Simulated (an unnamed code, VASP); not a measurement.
# One calculation of K3Ge, two programs

File INCAR:

```
ALGO = Fast
EDIFF = 1E-6
EDIFFG = -0.01
ENCUT = 600
GGA = PE
IBRION = 2
ISIF = 3
ISMEAR = 0
LASPH = T
LCHARG = F
LREAL = F
LWAVE = F
NELM = 80
NSW = 100
PREC = Accurate
SIGMA = 0.1
```

File KPOINTS:

```
k-points
0
Gamma
  8 8 8
```

Contents of POSCAR:

```
K3Ge
1.0
    5.5354642341      0.0000000000      0.0000000000
    0.0000000000      5.5354642341      0.0000000000
    0.0000000000      0.0000000000      5.4764281986
K Ge
3 1
Direct
    0.0000000000      0.5000000000      0.5000000000
    0.5000000000      0.0000000000      0.5000000000
    0.5000000000      0.5000000000      0.0000000000
    0.0000000000      0.0000000000      0.0000000000
```

Input for the unnamed code:

```yaml
crystal:
  lattice:
    - [5.5354642341, 0.0, 0.0]
    - [0.0, 5.5354642341, 0.0]
    - [0.0, 0.0, 5.4764281986]
  atoms:
    - { symbol: K, position: [0.0, 0.5, 0.5] }
    - { symbol: K, position: [0.5, 0.0, 0.5] }
    - { symbol: K, position: [0.5, 0.5, 0.0] }
    - { symbol: Ge, position: [0.0, 0.0, 0.0] }
basis:
  ecutwfc: 420
kpoints:
  mp_grid: { grid: [8, 8, 8] }
hamiltonian:
  xc: pbe
scf:
  occupations: { method: gaussian, width: 0.1 }
output:
  forces: true
  stress: true
  eigenvalues: true
relax:
  adjacent_minimum: "off"
  f_tol: 0.01
  max_steps: 80
  cell: { stress_tol: 0.05 }
```

Alike in both runs: task relaxation of cell and atoms; functional PBE; k mesh 8 × 8 × 8; occupations gaussian, width 0.1 eV; no spin polarisation.

|  | VASP | unnamed code |
| --- | --- | --- |
| version | VASP 6.6.1 | unnamed code |
| potentials or method | VASP PAW PBE potentials, release 64 (K_sv, Ge_d) | scalar-relativistic, plane waves, PAW |
| plane-wave cutoff (eV) | 600 | 420 |
| valence electrons in the cell | 41 | 41 |

The unnamed code gave:

- gap on the k mesh at the Fermi level, each at its own relaxed structure (eV): none
- relaxed volume (Å³/atom): 42.19
- relaxed length of the cell vector where the two differ most in proportion (Å): 5.526

Q: Estimate VASP's values.

A: gap on the k mesh at the Fermi level, each at its own relaxed structure (eV): none; relaxed volume (Å³/atom): 42.16; relaxed length of the cell vector where the two differ most in proportion (Å): 5.492.

A gap of «none» marks a metal or a gap that the smearing closes.

Run times:

- unnamed code: 85 s of wall time on 1 thread of an Arm Neoverse V2, started by `dft run input.yaml --threads 1 --pin off --max-ram 2560MiB --backend cpu --events-out ev --progress --plain --runs-dir out`.

Each time is that of a single run on a host shared with other jobs, which can slow it. The unnamed code's time covers its whole relaxation, of 6 steps. The unnamed code was a development build.
